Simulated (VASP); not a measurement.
# CdTe (F-43m) in VASP: single point with PBE+D3(BJ)

Aim: the single point of CdTe with PBE+D3(BJ).

Everything below comes from runs of VASP 6.6.1. Logs are shortened: lines on timing, memory, paths and dates and some standing lists are left out, and cuts for length are marked.

**1. The cell of the first run**

Symmetry: F-43m, No. 216, cubic system. The conventional cell has a = 6.500 Å, b = 6.500 Å, c = 6.500 Å, α = 90.00°, β = 90.00°, γ = 90.00°. Within 3.7 Å of Cd (site symmetry -43m) lie 4 Te at 2.81 Å. Te (site symmetry -43m) has 4 Cd at 2.81 Å within 3.7 Å.

**2. Single point, PBE+D3(BJ)**

File INCAR:

```
PREC = Accurate ; ENCUT = 500
EDIFF = 1E-6 ; ISMEAR = 0
SIGMA = 0.1 ; LREAL = F
LASPH = T ; NELM = 120
ALGO = Normal ; ISIF = 2
LWAVE = F ; LCHARG = F
GGA = PE ; IVDW = 12
NBANDS = 16 ; GGA_COMPAT = F
```

File KPOINTS:

```
regular mesh
0
Gamma
  6 6 6
```

File POSCAR:

```
CdTe
1.0
    0.0000000000      3.2500000000      3.2500000000
    3.2500000000      0.0000000000      3.2500000000
    3.2500000000      3.2500000000      0.0000000000
Cd Te
1 1
Direct
    0.0000000000      0.0000000000      0.0000000000
    0.2500000000      0.2500000000      0.2500000000
```

Potentials or basis: VASP PAW PBE potentials, release 64 (Cd, Te).

Launch:

```console
$ cat potpaw_PBE.64/Cd/POTCAR potpaw_PBE.64/Te/POTCAR > POTCAR
$ mpirun -np 1 vasp_std > vasp.out
```

OUTCAR:

```text
PREC = Accurate
   ENCUT = 500
   EDIFF = 1E-6
   ISMEAR = 0
   LREAL = F
   LASPH = T
   NELM = 120
   ISIF = 2
   GGA = PE
   IVDW = 12
 IVDW          = 12

 ion  position               nearest neighbor table
   1  0.000  0.000  0.000-   2 2.81   2 2.81   2 2.81   2 2.81
   2  0.250  0.250  0.250-   1 2.81   1 2.81   1 2.81   1 2.81

  LATTYP: Found a face centered cubic cell.
 ALAT       =     6.5000000000

  Lattice vectors:

 A1 = (   0.0000000000,   3.2500000000,   3.2500000000)
 A2 = (   3.2500000000,   0.0000000000,   3.2500000000)
 A3 = (   3.2500000000,   3.2500000000,   0.0000000000)

Analysis of symmetry for initial positions (statically):
=====================================================================
 Subroutine PRICEL returns:
 Original cell was already a primitive cell.

 Routine SETGRP: Setting up the symmetry group for a
 face centered cubic supercell.

 Subroutine GETGRP returns: Found 24 space group operations
 (whereof 24 operations were pure point group operations)
 out of a pool of 48 trial point group operations.

The static configuration has the point symmetry T_d .

Analysis of symmetry for dynamics (positions and initial velocities):
=====================================================================
 Subroutine PRICEL returns:
 Original cell was already a primitive cell.

 Routine SETGRP: Setting up the symmetry group for a
 face centered cubic supercell.

 Subroutine GETGRP returns: Found 24 space group operations
 (whereof 24 operations were pure point group operations)
 out of a pool of 48 trial point group operations.

The dynamic configuration has the point symmetry T_d .

 Subroutine INISYM returns: Found 24 space group operations
 (whereof 24 operations are pure point group operations),
 and found     1 'primitive' translations

----------------------------------------------------------------------------------------

                                     Primitive cell

  volume of cell :      68.6562

  direct lattice vectors                    reciprocal lattice vectors
     0.000000000  3.250000000  3.250000000    -0.153846154  0.153846154  0.153846154
     3.250000000  0.000000000  3.250000000     0.153846154 -0.153846154  0.153846154
     3.250000000  3.250000000  0.000000000     0.153846154  0.153846154 -0.153846154

  length of vectors
     4.596194078  4.596194078  4.596194078     0.266469355  0.266469355  0.266469355

  position of ions in fractional coordinates (direct lattice)
     0.000000000  0.000000000  0.000000000
     0.250000000  0.250000000  0.250000000

  ion indices of the primitive-cell ions
   primitive index   ion index
                 1           1
                 2           2

----------------------------------------------------------------------------------------

 KPOINTS: regular mesh

Automatic generation of k-mesh.
 Grid dimensions read from file:
 generate k-points for:    6    6    6

 Generating k-lattice:

  Cartesian coordinates                     Fractional coordinates (reciprocal lattice)
    -0.025641026  0.025641026  0.025641026     0.166666667  0.000000000  0.000000000
     0.025641026 -0.025641026  0.025641026     0.000000000  0.166666667  0.000000000
     0.025641026  0.025641026 -0.025641026     0.000000000  0.000000000  0.166666667

  Length of vectors
     0.044411559  0.044411559  0.044411559

  Shift w.r.t. Gamma in fractional coordinates (k-lattice)
     0.000000000  0.000000000  0.000000000

 Subroutine IBZKPT returns following result:
 ===========================================

 Found     16 irreducible k-points:

 Following reciprocal coordinates:
            Coordinates               Weight
  0.000000  0.000000  0.000000      1.000000
  0.166667  0.000000  0.000000      8.000000
  0.333333  0.000000  0.000000      8.000000
  0.500000  0.000000  0.000000      4.000000
  0.166667  0.166667  0.000000      6.000000
  0.333333  0.166667  0.000000     24.000000
[... 8 lines left out ...]
 -0.333333  0.333333  0.166667     24.000000
 -0.333333  0.500000  0.166667     12.000000
   k-points           NKPTS =     16   k-points in BZ     NKDIM =     16   number of bands    NBANDS=     16
   number of dos      NEDOS =    301   number of ions     NIONS =      2
   total plane-waves  NPLWV =  46656
   dimension x,y,z NGX =    36 NGY =   36 NGZ =   36
   dimension x,y,z NGXF=    72 NGYF=   72 NGZF=   72
   ions per type =               1   1
   NGX,Y,Z   is equivalent  to a cutoff of  13.02, 13.02, 13.02 a.u.
   NGXF,Y,Z  is equivalent  to a cutoff of  26.04, 26.04, 26.04 a.u.
 SYSTEM =  unknown system
   PREC   = accura    normal or accurate (medium, high low for compatibility)
   ISTART =      0    job   : 0-new  1-cont  2-samecut
   ICHARG =      2    charge: 1-file 2-atom 10-const
   ISPIN  =      1    spin polarized calculation?
   LNONCOLLINEAR =      F non collinear calculations
   LSORBIT =      F    spin-orbit coupling
   LASPH  =      T    aspherical Exc in radial PAW
   ENCUT  =  500.0 eV  36.75 Ry    6.06 a.u.   8.38  8.38  8.38*2*pi/ulx,y,z
   NELM   =    120;   NELMIN=  2; NELMDL= -5     # of ELM steps
   EDIFF  = 0.1E-05   stopping-criterion for ELM
   LREAL  =      F    real-space projection
   EDIFFG = 0.1E-04   stopping-criterion for IOM
   NSW    =      0    number of steps for IOM
   IBRION =     -1    ionic relax: 0-MD 1-quasi-New 2-CG
   NFREE  =      0    steps in history (QN), initial steepest desc. (CG)
   ISIF   =      2    stress and relaxation
   ISYM   =      2    0-nonsym 1-usesym 2-fastsym
   POTIM  = 0.5000    time-step for ionic-motion
   TEBEG  =    0.0;   TEEND  =   0.0 temperature during run
   PSTRESS=    0.0 pullay stress
   NELECT =      18.0000    total number of electrons
   NUPDOWN=      -1.0000    fix difference up-down
   EMIN   =  10.00;   EMAX   =-10.00  energy-range for DOS
   EFERMI =   0.00;   METHOD = LEGACY
   ISMEAR =     0;   SIGMA  =   0.10  broadening in eV -4-tet -1-fermi 0-gaus
   EFERMI_NEDOS =   21; number of points for ismear=-14 and -15
   IALGO  =     38    algorithm
   IMIX   =      4    mixing-type and parameters
     AMIX     =   0.40;   BMIX     =  1.00
     AMIX_MAG =   1.60;   BMIX_MAG =  1.00
  volume/ion in A,a.u.               =      34.33       231.66
  Fermi-wavevector in a.u.,A,eV,Ry     =   1.047785  1.980027 14.937211  1.097854
  Thomas-Fermi vector in A             =   2.182680
   LORBIT       =      0    0 simple, 1 ext, 2 COOP (PROOUT), +10 PAW based schemes
   GGA     = PE    functional components
   LHFCALC =     F    Hartree Fock is set to
   AEXX    =    0.0000 exact exchange contribution
   IVDW    =    12    specifies the selected vdW correction
   LEPSILON=     F    determine dielectric tensor
   LRPA    =     F    only Hartree local field effects (RPA)
 non-spin polarized calculation
 Gauss-broadening in eV      SIGMA  =   0.10
  energy-cutoff  :      500.00
  volume of cell :       68.66
 maximum number of plane-waves:      1807
 NGX is ok and might be reduce to    36

 number of electron      17.9999998 magnetization

 Free energy of the ion-electron system (eV)
  ---------------------------------------------------
  ext. energy  EPLUGINS =         0.00000000
  ---------------------------------------------------
  free energy    TOTEN  =        -4.77941253 eV

  energy without entropy =       -4.77941253  energy(sigma->0) =       -4.77941253

 E-fermi :   2.6490     XC(G=0):  -8.5443

 val. band max:        2.2699999394   @ k =   0.0000   0.0000   0.0000
 cond. band min:       3.0132886319   @ k =   0.0000   0.0000   0.0000
 fundamental gap:      0.7432886925
 Fermi energy:         2.6489650178

 k-point     1 :       0.0000    0.0000    0.0000
  band No.  band energies     occupation
      1      -8.8527      2.00000
      2      -5.9894      2.00000
      3      -5.9894      2.00000
      4      -5.9894      2.00000
      5      -5.7356      2.00000
      6      -5.7356      2.00000
[... 8 lines left out ...]
     15      11.6110      0.00000
     16      11.6110      0.00000

 k-point     2 :       0.1667    0.0000    0.0000
  band No.  band energies     occupation
      1      -8.7550      2.00000
      2      -5.9712      2.00000
      3      -5.9712      2.00000
      4      -5.9067      2.00000
      5      -5.7367      2.00000
      6      -5.7367      2.00000
[... 8 lines left out ...]
     15      10.7418      0.00000
     16      10.7418      0.00000

 k-point     3 :       0.3333    0.0000    0.0000
  band No.  band energies     occupation
      1      -8.5601      2.00000
      2      -5.9399      2.00000
      3      -5.9399      2.00000
      4      -5.7328      2.00000
      5      -5.7328      2.00000
      6      -5.6321      2.00000
[... 8 lines left out ...]
     15      11.1439      0.00000
     16      11.1439      0.00000

 k-point     4 :       0.5000    0.0000    0.0000
  band No.  band energies     occupation
      1      -8.4648      2.00000
      2      -5.9277      2.00000
      3      -5.9277      2.00000
      4      -5.7268      2.00000
      5      -5.7268      2.00000
      6      -5.3899      2.00000
[... 8 lines left out ...]
     15      12.5583      0.00000
     16      12.5583      0.00000
[... 172 lines left out ...]
 k-point    14 :       0.5000    0.3333    0.1667
  band No.  band energies     occupation
      1      -8.4371      2.00000
      2      -5.8963      2.00000
      3      -5.8888      2.00000
      4      -5.7752      2.00000
      5      -5.7232      2.00000
      6      -5.4225      2.00000
[... 8 lines left out ...]
     15      12.5272      0.00000
     16      13.6508      0.00000

 k-point    15 :      -0.3333    0.3333    0.1667
  band No.  band energies     occupation
      1      -8.3774      2.00000
      2      -5.8886      2.00000
      3      -5.8746      2.00000
      4      -5.7591      2.00000
      5      -5.7325      2.00000
      6      -5.2404      2.00000
[... 8 lines left out ...]
     15      12.7416      0.00000
     16      13.4335      0.00000

 k-point    16 :      -0.3333    0.5000    0.1667
  band No.  band energies     occupation
      1      -8.3481      2.00000
      2      -5.8610      2.00000
      3      -5.8607      2.00000
      4      -5.7816      2.00000
      5      -5.7230      2.00000
      6      -5.1934      2.00000
[... 8 lines left out ...]
     15      13.3003      0.00000
     16      13.6147      0.00000

------------------------ aborting loop because EDIFF is reached ----------------------------------------

 Edisp (eV)   -0.67677

 E8    (eV) :    -0.3038

  FORCE on cell =-STRESS in cart. coord.  units (eV):
  Direction    XX          YY          ZZ          XY          YZ          ZX
  --------------------------------------------------------------------------------------
  -------------------------------------------------------------------------------------
  Total       0.19899     0.19899     0.19899     0.00000    -0.00000    -0.00000
  in kB       4.64366     4.64366     4.64366     0.00000    -0.00000    -0.00000
  external pressure =        4.64 kB  Pullay stress =        0.00 kB

 VOLUME and BASIS-vectors are now :
 -----------------------------------------------------------------------------
  energy-cutoff  :      500.00
  volume of cell :       68.66
      direct lattice vectors                 reciprocal lattice vectors
     0.000000000  3.250000000  3.250000000    -0.153846154  0.153846154  0.153846154
     3.250000000  0.000000000  3.250000000     0.153846154 -0.153846154  0.153846154
     3.250000000  3.250000000  0.000000000     0.153846154  0.153846154 -0.153846154

 POSITION                                       TOTAL-FORCE (eV/Angst)
 -----------------------------------------------------------------------------------
      0.00000      0.00000      0.00000         0.000000      0.000000      0.000000
      1.62500      1.62500      1.62500        -0.000000     -0.000000     -0.000000
 -----------------------------------------------------------------------------------
    total drift:                                0.000000      0.000000      0.000000

  FREE ENERGIE OF THE ION-ELECTRON SYSTEM (eV)
  ---------------------------------------------------
  free  energy   TOTEN  =        -5.4561813981 eV

  energy  without entropy=       -5.4561813972  energy(sigma->0) =       -5.45618140
```

Run time: 13 s. Hardware: 1 thread of Intel Xeon 8481C, shared host; peak memory 0.22 GiB.

What came out:

* Free energy: -5.4562 eV
* Pressure: 0.5 GPa
* Band gap on the k mesh: 0.74 eV
* Dispersion energy per atom: -0.338 eV

Caveat: semilocal functionals underestimate gaps, and a narrow one can read as zero; spin-orbit coupling is left out, which moves the levels of the heavy elements.
